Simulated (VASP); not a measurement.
# CoO (P6_3/mmc) in VASP: notebook

CoO is run at these levels: r2SCAN; tasks: single point.

All numbers are computed with VASP 6.6.1; they aren't measurements. Logs are shortened: lines on timing, memory, paths and dates and some standing lists are left out, and cuts for length are marked.

## (1) The cell of the first run

It takes space group P6_3/mmc (No. 194, hexagonal). The conventional cell has a = 2.892 Å, b = 2.892 Å, c = 5.160 Å, α = 90.00°, β = 90.00°, γ = 120.00°. Co (site symmetry -3m) has 6 O at 2.11 Å and 8 Co at 2.58 to 2.89 Å within 2.9 Å. Within 2.9 Å of O (site symmetry -6m2) lie 6 Co at 2.11 Å and 6 O at 2.89 Å.

## (2) Single point, r2SCAN

File POSCAR:

```
CoO
1.0
    2.8917294420      0.0000000000      0.0000000000
   -1.4458647210      2.5043111576      0.0000000000
    0.0000000000      0.0000000000      5.1596397638
Co O
2 2
Direct
    0.0000000000      0.0000000000      0.0000000000
    0.0000000000      0.0000000000      0.5000000000
    0.3333333333      0.6666666667      0.2500000000
    0.6666666667      0.3333333333      0.7500000000
```

File INCAR.step1:

```
SYSTEM = CoO
PREC = Accurate
ENCUT = 520
ISMEAR = 0
SIGMA = 0.1
LREAL = .FALSE.
LASPH = .TRUE.
NELM = 100
NBANDS = 23
GGA = PE
ALGO = Normal
EDIFF = 1E-4
LWAVE = .TRUE.
LCHARG = .FALSE.
```

File INCAR.step2:

```
SYSTEM = CoO
PREC = Accurate
ENCUT = 520
EDIFF = 1E-6
ISMEAR = 0
SIGMA = 0.1
LREAL = .FALSE.
LASPH = .TRUE.
NELM = 100
ALGO = Normal
ISIF = 2
LWAVE = .FALSE.
LCHARG = .FALSE.
METAGGA = R2SCAN
LMIXTAU = .TRUE.
NBANDS = 23
ISTART = 1
```

File KPOINTS:

```
Automatic mesh
0
G
  18 18 8
  0 0 0
```

Potentials or basis: VASP PAW PBE potentials, release 64 (Co, O).

Command:

```sh
$ cat potpaw_PBE.64/Co/POTCAR potpaw_PBE.64/O/POTCAR > POTCAR
$ cp INCAR.step1 INCAR
$ mpirun -np 1 vasp_std > vasp.out
$ cp INCAR.step2 INCAR
$ mpirun -np 1 vasp_std > vasp.out
```

OUTCAR:

```text
SYSTEM = CoO
   PREC = Accurate
   ENCUT = 520
   EDIFF = 1E-6
   ISMEAR = 0
   LREAL = .FALSE.
   LASPH = .TRUE.
   NELM = 100
   ISIF = 2
   METAGGA = R2SCAN
   ISTART = 1

 ion  position               nearest neighbor table
   1  0.000  0.000  0.000-   3 2.11   4 2.11   3 2.11   4 2.11   4 2.11   3 2.11   2 2.58   2 2.58

   2  0.000  0.000  0.500-   3 2.11   4 2.11   3 2.11   4 2.11   4 2.11   3 2.11   1 2.58   1 2.58

   3  0.333  0.667  0.250-   1 2.11   2 2.11   1 2.11   2 2.11   1 2.11   2 2.11
   4  0.667  0.333  0.750-   1 2.11   2 2.11   1 2.11   2 2.11   1 2.11   2 2.11

  LATTYP: Found a hexagonal cell.
 ALAT       =     2.8917294420
 C/A-ratio  =     1.7842747281

  Lattice vectors:

 A1 = (   2.8917294420,   0.0000000000,   0.0000000000)
 A2 = (  -1.4458647210,   2.5043111576,   0.0000000000)
 A3 = (   0.0000000000,   0.0000000000,   5.1596397638)

Analysis of symmetry for initial positions (statically):
=====================================================================
 Subroutine PRICEL returns:
 Original cell was already a primitive cell.

 Routine SETGRP: Setting up the symmetry group for a
 hexagonal supercell.

 Subroutine GETGRP returns: Found 24 space group operations
 (whereof 12 operations were pure point group operations)
 out of a pool of 24 trial point group operations.

The static configuration has the point symmetry D_3d.
 The point group associated with its full space group is D_6h.

Analysis of symmetry for dynamics (positions and initial velocities):
=====================================================================
 Subroutine PRICEL returns:
 Original cell was already a primitive cell.

 Routine SETGRP: Setting up the symmetry group for a
 hexagonal supercell.

 Subroutine GETGRP returns: Found 24 space group operations
 (whereof 12 operations were pure point group operations)
 out of a pool of 24 trial point group operations.

The dynamic configuration has the point symmetry D_3d.
 The point group associated with its full space group is D_6h.

 Subroutine INISYM returns: Found 24 space group operations
 (whereof 12 operations are pure point group operations),
 and found     1 'primitive' translations

----------------------------------------------------------------------------------------

                                     Primitive cell

  volume of cell :      37.3650

  direct lattice vectors                    reciprocal lattice vectors
     2.891729442  0.000000000  0.000000000     0.345813818  0.199655701  0.000000000
    -1.445864721  2.504311158  0.000000000     0.000000000  0.399311402  0.000000000
     0.000000000  0.000000000  5.159639764     0.000000000  0.000000000  0.193811980

  length of vectors
     2.891729442  2.891729442  5.159639764     0.399311402  0.399311402  0.193811980

  position of ions in fractional coordinates (direct lattice)
     0.000000000  0.000000000  0.000000000
     0.000000000  0.000000000  0.500000000
     0.333333333  0.666666667  0.250000000
     0.666666667  0.333333333  0.750000000

  ion indices of the primitive-cell ions
   primitive index   ion index
                 1           1
                 2           2
                 3           3
                 4           4

----------------------------------------------------------------------------------------

 KPOINTS: Automatic mesh

Automatic generation of k-mesh.
 Grid dimensions read from file:
 generate k-points for:   18   18    8

 Generating k-lattice:

  Cartesian coordinates                     Fractional coordinates (reciprocal lattice)
     0.019211879  0.011091983  0.000000000     0.055555556 -0.000000000  0.000000000
     0.000000000  0.022183967  0.000000000     0.000000000  0.055555556  0.000000000
     0.000000000  0.000000000  0.024226498     0.000000000  0.000000000  0.125000000

  Length of vectors
     0.022183967  0.022183967  0.024226498

  Shift w.r.t. Gamma in fractional coordinates (k-lattice)
     0.000000000  0.000000000  0.000000000

 Subroutine IBZKPT returns following result:
 ===========================================

 Found    185 irreducible k-points:

 Following reciprocal coordinates:
            Coordinates               Weight
  0.000000  0.000000  0.000000      1.000000
  0.055556  0.000000  0.000000      6.000000
  0.111111  0.000000  0.000000      6.000000
  0.166667  0.000000  0.000000      6.000000
  0.222222  0.000000  0.000000      6.000000
  0.277778  0.000000  0.000000      6.000000
[... 16 lines left out ...]
  0.333333  0.111111  0.000000     12.000000
  0.388889  0.111111  0.000000     12.000000
 [... further k-points ...]
   k-points           NKPTS =    185   k-points in BZ     NKDIM =    185   number of bands    NBANDS=     23
   number of dos      NEDOS =    301   number of ions     NIONS =      4
   total plane-waves  NPLWV =  23040
   dimension x,y,z NGX =    24 NGY =   24 NGZ =   40
   dimension x,y,z NGXF=    48 NGYF=   48 NGZF=   80
   ions per type =               2   2
   NGX,Y,Z   is equivalent  to a cutoff of  13.80, 13.80, 12.89 a.u.
   NGXF,Y,Z  is equivalent  to a cutoff of  27.60, 27.60, 25.78 a.u.
 SYSTEM =  CoO
   PREC   = accura    normal or accurate (medium, high low for compatibility)
   ISTART =      1    job   : 0-new  1-cont  2-samecut
   ICHARG =      0    charge: 1-file 2-atom 10-const
   ISPIN  =      1    spin polarized calculation?
   LNONCOLLINEAR =      F non collinear calculations
   LSORBIT =      F    spin-orbit coupling
   LASPH  =      T    aspherical Exc in radial PAW
   ENCUT  =  520.0 eV  38.22 Ry    6.18 a.u.   5.38  5.38  9.59*2*pi/ulx,y,z
   NELM   =    100;   NELMIN=  2; NELMDL=  0     # of ELM steps
   EDIFF  = 0.1E-05   stopping-criterion for ELM
   LREAL  =      F    real-space projection
   EDIFFG = 0.1E-04   stopping-criterion for IOM
   NSW    =      0    number of steps for IOM
   IBRION =     -1    ionic relax: 0-MD 1-quasi-New 2-CG
   NFREE  =      0    steps in history (QN), initial steepest desc. (CG)
   ISIF   =      2    stress and relaxation
   ISYM   =      2    0-nonsym 1-usesym 2-fastsym
   POTIM  = 0.5000    time-step for ionic-motion
   TEBEG  =    0.0;   TEEND  =   0.0 temperature during run
   PSTRESS=    0.0 pullay stress
   NELECT =      30.0000    total number of electrons
   NUPDOWN=      -1.0000    fix difference up-down
   EMIN   =  10.00;   EMAX   =-10.00  energy-range for DOS
   EFERMI =   0.00;   METHOD = LEGACY
   ISMEAR =     0;   SIGMA  =   0.10  broadening in eV -4-tet -1-fermi 0-gaus
   EFERMI_NEDOS =   21; number of points for ismear=-14 and -15
   IALGO  =     38    algorithm
   IMIX   =      4    mixing-type and parameters
     AMIX     =   0.40;   BMIX     =  1.00
     AMIX_MAG =   1.60;   BMIX_MAG =  1.00
  volume/ion in A,a.u.               =       9.34        63.04
  Fermi-wavevector in a.u.,A,eV,Ry     =   1.521575  2.875361 31.500095  2.315192
  Thomas-Fermi vector in A             =   2.630272
   LORBIT       =      0    0 simple, 1 ext, 2 COOP (PROOUT), +10 PAW based schemes
   METAGGA = R2SCAN    functional components
   LHFCALC =     F    Hartree Fock is set to
   AEXX    =    0.0000 exact exchange contribution
   IVDW    =     0    specifies the selected vdW correction
   LEPSILON=     F    determine dielectric tensor
   LRPA    =     F    only Hartree local field effects (RPA)
 non-spin polarized calculation
 Gauss-broadening in eV      SIGMA  =   0.10
  energy-cutoff  :      520.00
  volume of cell :       37.37
 maximum number of plane-waves:      1027
 NGX is ok and might be reduce to    24
   NGX = 11   NGY = 11   NGZ = 19

 number of electron      30.0000008 magnetization

 Free energy of the ion-electron system (eV)
  ---------------------------------------------------
  ext. energy  EPLUGINS =         0.00000000
  ---------------------------------------------------
  free energy    TOTEN  =       -40.39303383 eV

  energy without entropy =      -40.36956453  energy(sigma->0) =      -40.38129918

 E-fermi :   8.3025     XC(G=0): -13.3138

 val. band max:        8.3008326274   @ k =   0.1667   0.1111   0.5000
 cond. band min:       8.3090705669   @ k =   0.0556   0.0000   0.3750
 fundamental gap:      0.0082379394
 Fermi energy:         8.3024685858

 k-point     1 :       0.0000    0.0000    0.0000
  band No.  band energies     occupation
      1     -13.7160      2.00000
      2     -12.7003      2.00000
      3      -0.5504      2.00000
      4       2.6916      2.00000
      5       2.6916      2.00000
      6       3.9792      2.00000
[... 15 lines left out ...]
     22      24.5644      0.00000
     23      24.5644      0.00000

 k-point     2 :       0.0556    0.0000    0.0000
  band No.  band energies     occupation
      1     -13.6853      2.00000
      2     -12.6901      2.00000
      3      -0.4958      2.00000
      4       2.6449      2.00000
      5       2.6945      2.00000
      6       3.8903      2.00000
[... 15 lines left out ...]
     22      24.1417      0.00000
     23      24.6413      0.00000

 k-point     3 :       0.1111    0.0000    0.0000
  band No.  band energies     occupation
      1     -13.5950      2.00000
      2     -12.6610      2.00000
      3      -0.3358      2.00000
      4       2.5112      2.00000
      5       2.7008      2.00000
      6       3.6603      2.00000
[... 15 lines left out ...]
     22      23.1968      0.00000
     23      24.8564      0.00000

 k-point     4 :       0.1667    0.0000    0.0000
  band No.  band energies     occupation
      1     -13.4527      2.00000
      2     -12.6164      2.00000
      3      -0.0809      2.00000
      4       2.3068      2.00000
      5       2.7020      2.00000
      6       2.9049      2.00000
[... 15 lines left out ...]
     22      22.0866      0.00000
     23      24.5952      0.00000

 k-point     5 :       0.2222    0.0000    0.0000
  band No.  band energies     occupation
      1     -13.2706      2.00000
      2     -12.5613      2.00000
      3       0.2499      2.00000
      4       1.9974      2.00000
      5       2.1790      2.00000
      6       2.6858      2.00000
[... 434 lines left out ...]
 k-point    22 :       0.2778    0.1111    0.0000
  band No.  band energies     occupation
      1     -12.8084      2.00000
      2     -12.4349      2.00000
      3       0.7217      2.00000
      4       1.1161      2.00000
      5       1.5815      2.00000
      6       2.4472      2.00000
[... 15 lines left out ...]
     22      19.4971      0.00000
     23      20.6086      0.00000

 k-point    23 :       0.3333    0.1111    0.0000
  band No.  band energies     occupation
      1     -12.6363      2.00000
      2     -12.4005      2.00000
      3       0.2756      2.00000
      4       1.4106      2.00000
      5       1.4398      2.00000
      6       2.2793      2.00000
[... 15 lines left out ...]
     22      19.5545      0.00000
     23      19.8173      0.00000

 k-point    24 :       0.3889    0.1111    0.0000
  band No.  band energies     occupation
      1     -12.5063      2.00000
      2     -12.3916      2.00000
      3      -0.0104      2.00000
      4       1.3019      2.00000
      5       1.6631      2.00000
      6       2.1775      2.00000
[... 15 lines left out ...]
     22      18.7800      0.00000
     23      20.2447      0.00000

 [... further k-points ...]
[... 5 lines left out ...]
  --------------------------------------------------------------------------------------
  -------------------------------------------------------------------------------------
  Total       -4.5243869     -4.5243869     -5.5049120      0.0000000      0.0000000      0.0000000
  in kB     -194.0014566   -194.0014566   -236.0454527      0.0000000      0.0000000      0.0000000
  external PRESSURE =    -208.0161220 kB  Pullay stress =       0.0000000 kB

 VOLUME and BASIS-vectors are now :
 -----------------------------------------------------------------------------
  energy-cutoff  :      520.00
  volume of cell :       37.37
      direct lattice vectors                 reciprocal lattice vectors
     2.891729442  0.000000000  0.000000000     0.345813818  0.199655701  0.000000000
    -1.445864721  2.504311158  0.000000000     0.000000000  0.399311402  0.000000000
     0.000000000  0.000000000  5.159639764     0.000000000  0.000000000  0.193811980

 POSITION                                       TOTAL-FORCE (eV/Angst)
 -----------------------------------------------------------------------------------
      0.00000      0.00000      0.00000         0.000000      0.000000     -0.000000
      0.00000      0.00000      2.57982         0.000000      0.000000     -0.000000
     -0.00000      1.66954      1.28991         0.000000     -0.000000      0.000000
      1.44586      0.83477      3.86973        -0.000000      0.000000     -0.000000
 -----------------------------------------------------------------------------------
    total drift:                               -0.000000      0.000000     -0.000000

  FREE ENERGIE OF THE ION-ELECTRON SYSTEM (eV)
  ---------------------------------------------------
  free  energy   TOTEN  =       -40.3930338280 eV

  energy  without entropy=      -40.3695645260  energy(sigma->0) =      -40.38129918
```

Wall time 9.3 min (1 thread of AMD EPYC 7R43 (Zen 3), shared host); peak memory 0.24 GiB.

What came out:

- Free energy: -40.3930 eV
- Pressure: -20.8 GPa
- Band gap on the k mesh: zero (bands 15 and 16 overlap by 1.00 eV)

Stress tensor (GPa, compression positive):
```
-19.40   0.00   0.00
  0.00 -19.40   0.00
  0.00   0.00 -23.60
```

Levels at points of the mesh, in eV from the Fermi level:
| k point | band 12 | band 13 | band 14 | band 15 | band 16 | band 17 | band 18 | band 19 |
| --- | --- | --- | --- | --- | --- | --- | --- | --- |
| (0.00, 0.00, 0.00) | -1.71 | -1.71 | -0.51 | -0.51 | -0.43 | 1.32 | 1.32 | 1.68 |
| (0.50, 0.00, 0.00) | -0.90 | -0.89 | -0.53 | -0.42 | -0.07 | 1.47 | 1.56 | 6.46 |
| (0.00, 0.00, 0.50) | -1.61 | -1.61 | -1.61 | 0.44 | 0.44 | 0.44 | 0.44 | 4.30 |
| (0.50, 0.00, 0.50) | -0.90 | -0.85 | -0.85 | 0.51 | 0.51 | 0.75 | 0.75 | 6.61 |

Caveat: the cell stands under tension; the PAW data sets were made with another functional, which shifts forces and pressure a little; the run has no spin polarisation; semilocal functionals often make such compounds metallic where correlation or magnetic order opens a gap, which also shifts bond lengths. Spin polarisation is off, so any magnetic state and its effect on volume and gap are missing.

(Continued in part 2 of 2.)
